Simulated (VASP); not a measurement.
Crystal: CaF2.

```
Ca F
1.0
     0.00000    2.73100    2.73100
     2.73100    0.00000    2.73100
     2.73100    2.73100    0.00000
Ca F
1 2
Direct
  0.00000 0.00000 0.00000
  0.25000 0.25000 0.25000
  0.75000 0.75000 0.75000
```

| Item | Value |
| --- | --- |
| Program | VASP 6.6.1 |
| Task | relaxation of cell and atoms |
| Functional | LDA |
| Potentials or basis | VASP PAW LDA potentials, release 64 (Ca_sv, F) |
| Cutoff | 600 eV |
| k mesh | 6 × 6 × 6 |
| Occupations | gaussian, width 0.01 eV |
| Spin | no spin polarisation |

At the start: pressure -6.2 GPa; volume 13.58 Å³/atom.

**Question.** Where does the relaxation end?

**Answer.** Over 3 steps the energy falls by 19.5 meV/atom and the volume is 12.64 Å³/atom (-6.9 %); space group Fm-3m (No. 225, to 0.1 Å) before and after.

The path:
```
step  energy change (eV)  largest force (eV/Å)  pressure (GPa)  volume (Å³)
   1              0.0000                0.0000           -6.20        40.74
   2             -0.0582                0.0000            0.53        37.72
   3             -0.0585                0.0000            0.00        37.91
```

Final structure:
```
Ca F
1.0
     0.00000    2.66628    2.66628
     2.66628    0.00000    2.66628
     2.66628    2.66628    0.00000
Ca F
1 2
Direct
  0.00000 0.00000 0.00000
  0.25000 0.25000 0.25000
  0.75000 0.75000 0.75000
```

Run time: the LDA cell relaxation behind this (3 atoms in its input) needed 29 s on one MPI rank of AMD EPYC 7R43 (Zen 3). Command: `mpirun -np 1 vasp_std > vasp.out`. The host was shared, so the time is rough.
